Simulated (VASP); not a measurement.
# HC8Cl in VASP: notebook, part 2 of 2

VASP 6.6.1. The steps go on from the part before.

**3. Single point, PBE+D3(BJ)**

File INCAR:

```
SYSTEM = HC8Cl
  ALGO = Normal
  DIPOL = 0.5 0.5 0.245
  EDIFF = 1E-6
  ENCUT = 520
  GGA = PE
  GGA_COMPAT = .FALSE.
  IDIPOL = 3
  ISIF = 2
  ISMEAR = 0
  IVDW = 12
  LASPH = .TRUE.
  LCHARG = .FALSE.
  LDIPOL = .TRUE.
  LREAL = .FALSE.
  LWAVE = .FALSE.
  NBANDS = 31
  NELM = 120
  NELMDL = -8
  PREC = Accurate
  SIGMA = 0.1
```

File KPOINTS:

```
k-points
0
G
  6 6 1
  0 0 0
```

File POSCAR:

```
HC8Cl
1.0
    4.9314011751      0.0000000000      0.0000000000
   -2.4657005876      4.2707186939      0.0000000000
    0.0000000000      0.0000000000     18.0000000000
C Cl H
8 1 1
Direct
    0.1666666667      0.3333333333      0.2222222222
    0.1666666667      0.8333333333      0.2222222222
    0.6666666667      0.3333333333      0.2222222222
    0.6666666667      0.8333333333      0.2222222222
    0.3333333333      0.1666666667      0.2222222222
    0.3333333333      0.6666666667      0.2222222222
    0.8333333333      0.1666666667      0.2222222222
    0.8333333333      0.6666666667      0.2222222222
    0.0206635381      0.3333333333      0.3377777778
    0.3126697953      0.3333333333      0.3377777778
```

Potentials or basis: VASP PAW PBE potentials, release 64 (C, Cl, H).

The run is started by

```
$ cat potpaw_PBE.64/C/POTCAR potpaw_PBE.64/Cl/POTCAR potpaw_PBE.64/H/POTCAR > POTCAR
$ mpirun -np 1 vasp_std > vasp.out
```

Run time: 15 min. Hardware: 1 thread of Intel Xeon 8259CL, shared host; peak memory 0.62 GiB.

Results (log left out):

```yaml
Free_energy: -77.6620 eV
Largest_force: 7.646 eV/Å
Band_gap_on_the_k_mesh: 0.53 eV
Dispersion_energy_per_atom: -0.096 eV
```

Forces in eV/Å, atoms in the order of the input:
```
C    1.013  0.324 -2.861
C   -0.027 -0.076 -0.107
C   -0.031  0.053 -0.469
C   -0.095  0.243 -0.389
C   -0.106 -0.106 -0.509
C    0.049  0.341 -1.081
C   -0.849 -1.133 -2.392
C    0.184  0.046  0.094
Cl   2.662  0.391  7.157
H   -2.799 -0.081  0.557
```

Levels at points of the mesh, in eV from the valence-band top:
| k point | band 17 | band 18 | band 19 | band 20 | band 21 | band 22 | band 23 | band 24 |
| --- | --- | --- | --- | --- | --- | --- | --- | --- |
| (0.00, 0.00, 0.00) | -2.89 | -2.33 | -1.92 | -0.90 | 1.26 | 1.73 | 2.03 | 2.70 |
| (0.50, 0.00, 0.00) | -4.05 | -3.64 | -2.08 | -0.67 | 2.18 | 2.68 | 3.81 | 5.57 |
| (0.00, 0.50, 0.00) | -3.67 | -3.41 | -2.29 | -1.02 | 1.83 | 2.80 | 3.16 | 5.63 |
| (0.50, 0.50, 0.00) | -4.10 | -3.49 | -1.95 | -1.04 | 2.28 | 2.88 | 3.81 | 5.51 |

**4. Single point, PBE+D3(BJ)**

File INCAR:

```
ALGO = Normal
DIPOL = 0.5 0.5 0.256
EDIFF = 1E-6
ENCUT = 520
GGA = PE
GGA_COMPAT = False
IDIPOL = 3
ISIF = 2
ISMEAR = 0
IVDW = 12
LASPH = True
LCHARG = False
LDIPOL = True
LREAL = False
LWAVE = False
NBANDS = 31
NELM = 120
NELMDL = -8
PREC = Accurate
SIGMA = 0.1
```

File KPOINTS:

```
k-points
0
Gamma
  6 6 1
```

Changes to POSCAR since step 3:

```diff
@@ -16,3 +16,3 @@
     0.8333333333      0.6666666667      0.2222222222
-    0.0206635381      0.3333333333      0.3377777778
-    0.3126697953      0.3333333333      0.3377777778
+    0.0206635381      0.3333333333      0.3888888889
+    0.3126697953      0.3333333333      0.3888888889
```

Potentials or basis: VASP PAW PBE potentials, release 64 (C, Cl, H).

The run is started by

```
$ cat potpaw_PBE.64/C/POTCAR potpaw_PBE.64/Cl/POTCAR potpaw_PBE.64/H/POTCAR > POTCAR
$ mpirun -np 1 vasp_std > vasp.out
```

OUTCAR:

```text
EDIFF = 1E-6
   ENCUT = 520
   GGA = PE
   ISIF = 2
   ISMEAR = 0
   IVDW = 12
   LASPH = True
   LREAL = False
   NELM = 120
   NELMDL = -8
   PREC = Accurate
 IVDW          = 12

 ion  position               nearest neighbor table
   1  0.167  0.333  0.222-   5 1.42   7 1.42   6 1.42
   2  0.167  0.833  0.222-   6 1.42   8 1.42   5 1.42
   3  0.667  0.333  0.222-   7 1.42   5 1.42   8 1.42
   4  0.667  0.833  0.222-   8 1.42   6 1.42   7 1.42
   5  0.333  0.167  0.222-   1 1.42   3 1.42   2 1.42
   6  0.333  0.667  0.222-   2 1.42   4 1.42   1 1.42
   7  0.833  0.167  0.222-   3 1.42   1 1.42   4 1.42
[... 905 lines left out ...]
  external pressure =       -3.95 kB  Pullay stress =        0.00 kB

 VOLUME and BASIS-vectors are now :
 -----------------------------------------------------------------------------
  energy-cutoff  :      520.00
  volume of cell :      379.09
      direct lattice vectors                 reciprocal lattice vectors
     4.931401175  0.000000000  0.000000000     0.202782123  0.117076313  0.000000000
    -2.465700588  4.270718694  0.000000000     0.000000000  0.234152627  0.000000000
     0.000000000  0.000000000 18.000000000     0.000000000  0.000000000  0.055555556

 POSITION                                       TOTAL-FORCE (eV/Angst)
 -----------------------------------------------------------------------------------
      0.00000      1.42357      4.00000         0.010827      0.015837     -0.244147
     -1.23285      3.55893      4.00000         0.022083     -0.014655      0.024279
      2.46570      1.42357      4.00000         0.068502     -0.010358     -0.014025
      1.23285      3.55893      4.00000        -0.009688      0.065346     -0.021490
      1.23285      0.71179      4.00000        -0.061669     -0.003890     -0.016776
     -0.00000      2.84715      4.00000        -0.013213     -0.033233     -0.071296
      3.69855      0.71179      4.00000        -0.011710     -0.045237     -0.208151
      2.46570      2.84715      4.00000         0.007241      0.001597      0.044308
     -0.72000      1.42357      7.00000         3.054310      0.029109      0.501393
      0.72000      1.42357      7.00000        -3.066682     -0.004515      0.005905
 -----------------------------------------------------------------------------------
    total drift:                                0.000093      0.000073      0.000550

  FREE ENERGIE OF THE ION-ELECTRON SYSTEM (eV)
  ---------------------------------------------------
  free  energy   TOTEN  =       -80.3928445648 eV

  energy  without entropy=      -80.3866455351  energy(sigma->0) =      -80.38974505

 vacuum level on the upper side and lower side of the slab         2.254         2.174
```

Wall time 14 min (1 thread of Intel Xeon 8259CL, shared host); peak memory 0.62 GiB.

Results:

- Free energy: -80.3928 eV
- Largest force: 3.095 eV/Å
- Band gap on the k mesh: 0.02 eV
- Dispersion energy per atom: -0.092 eV

Forces in eV/Å, atoms in the order of the input:
```
C    0.011  0.016 -0.244
C    0.022 -0.015  0.024
C    0.069 -0.010 -0.014
C   -0.010  0.065 -0.021
C   -0.062 -0.004 -0.017
C   -0.013 -0.033 -0.071
C   -0.012 -0.045 -0.208
C    0.007  0.002  0.044
Cl   3.054  0.029  0.501
H   -3.067 -0.005  0.006
```

Levels at points of the mesh, in eV from the valence-band top:
```csv
k point,band 16,band 17,band 18,band 19,band 20,band 21,band 22,band 23,band 24,band 25
"(0.00, 0.00, 0.00)",-3.02,-3.02,-2.37,-2.33,-2.23,1.17,1.67,1.69,1.79,3.68
"(0.50, 0.00, 0.00)",-5.03,-3.82,-3.74,-2.69,-2.54,2.75,2.82,3.21,5.07,5.46
"(0.00, 0.50, 0.00)",-5.03,-3.90,-3.70,-2.72,-2.60,1.49,2.82,2.83,5.40,5.64
"(0.50, 0.50, 0.00)",-5.02,-3.82,-3.70,-2.67,-2.59,2.75,2.82,3.21,5.07,5.46
```

**5. Single point, PBE+D3(BJ)**

File INCAR:

```
SYSTEM = HC8Cl
PREC     = Accurate       ! precision mode
ENCUT    = 520            ! plane-wave cutoff, eV
EDIFF    = 1E-6           ! SCF threshold, eV
ISMEAR   = 0              ! smearing method
SIGMA    = 0.1            ! smearing width, eV
LREAL    = .False.        ! projectors in reciprocal space
LASPH    = .True.         ! aspherical terms in the spheres
NELM     = 120            ! most SCF steps
ALGO     = Normal         ! electronic algorithm
ISIF     = 2              ! what is computed and relaxed
LWAVE    = .False.        ! write WAVECAR
LCHARG   = .False.        ! write CHGCAR
LDIPOL   = .True.       
IDIPOL   = 3            
DIPOL    = 0.5 0.5 0.238
GGA      = PE             ! functional
IVDW     = 12             ! dispersion correction
NBANDS   = 31             ! bands
GGA_COMPAT= .False.      
NELMDL   = -8
```

File KPOINTS:

```
Automatic mesh
0
Gamma
  6 6 1
  0 0 0
```

Changes to POSCAR since step 4:

```diff
@@ -16,3 +16,3 @@
     0.8333333333      0.6666666667      0.2222222222
-    0.0206635381      0.3333333333      0.3888888889
-    0.3126697953      0.3333333333      0.3888888889
+   -0.0309445123      0.3333333333      0.3022222222
+    0.3642778456      0.3333333333      0.3022222222
```

The run is started by

```
$ cat potpaw_PBE.64/C/POTCAR potpaw_PBE.64/Cl/POTCAR potpaw_PBE.64/H/POTCAR > POTCAR
$ mpirun -np 1 vasp_std > vasp.out
```

Wall time 16 min (1 thread of Intel Xeon 8259CL, shared host); peak memory 0.61 GiB.

Results (log left out):

```yaml
Free_energy: -69.7913 eV
Largest_force: 16.526 eV/Å
Band_gap_on_the_k_mesh: 0.29 eV (least direct gap 0.66 eV)
Dispersion_energy_per_atom: -0.097 eV
```

Forces in eV/Å, atoms in the order of the input:
```
C    2.811  1.513 -4.855
C   -0.065 -0.690 -0.880
C   -2.509  1.912 -4.057
C   -0.322 -2.889 -0.470
C    0.846 -0.037  1.133
C    0.771  3.713 -2.731
C   -2.251 -2.814 -4.672
C   -0.095  0.896 -1.278
Cl   0.038 -0.971 16.498
H    0.776 -0.632  1.312
```

Levels at points of the mesh, in eV from the valence-band top:
```csv
k point,band 16,band 17,band 18,band 19,band 20,band 21,band 22,band 23,band 24,band 25
"(0.00, 0.00, 0.00)",-4.40,-4.22,-3.91,-1.62,-1.08,0.94,1.01,1.30,2.75,3.22
"(0.50, 0.00, 0.00)",-6.22,-4.57,-3.75,-2.34,-0.46,0.49,1.73,2.94,4.79,4.84
"(0.00, 0.50, 0.00)",-5.68,-5.42,-3.81,-1.52,-0.29,0.87,1.60,2.85,3.89,4.49
"(0.50, 0.50, 0.00)",-5.93,-4.50,-3.86,-1.95,-0.65,0.39,1.98,3.22,4.43,4.62
```

**6. Summary**

```csv
cell,gap on the mesh (eV),largest force (eV/Å)
"as given, atomic positions A",0.47,16.31
"as given, atomic positions B",0.53,7.65
"as given, atomic positions C",0.02,3.10
"as given, atomic positions D",0.29,16.53
```

Alike in all rows: task single point; level PBE+D3(BJ); potentials or basis VASP PAW PBE potentials, release 64 (C, Cl, H); no spin polarisation; k mesh 6 × 6 × 1; cutoff (eV) 520; smearing gaussian 0.1 eV.

Absolute energies hang on the potentials; compare differences alone.
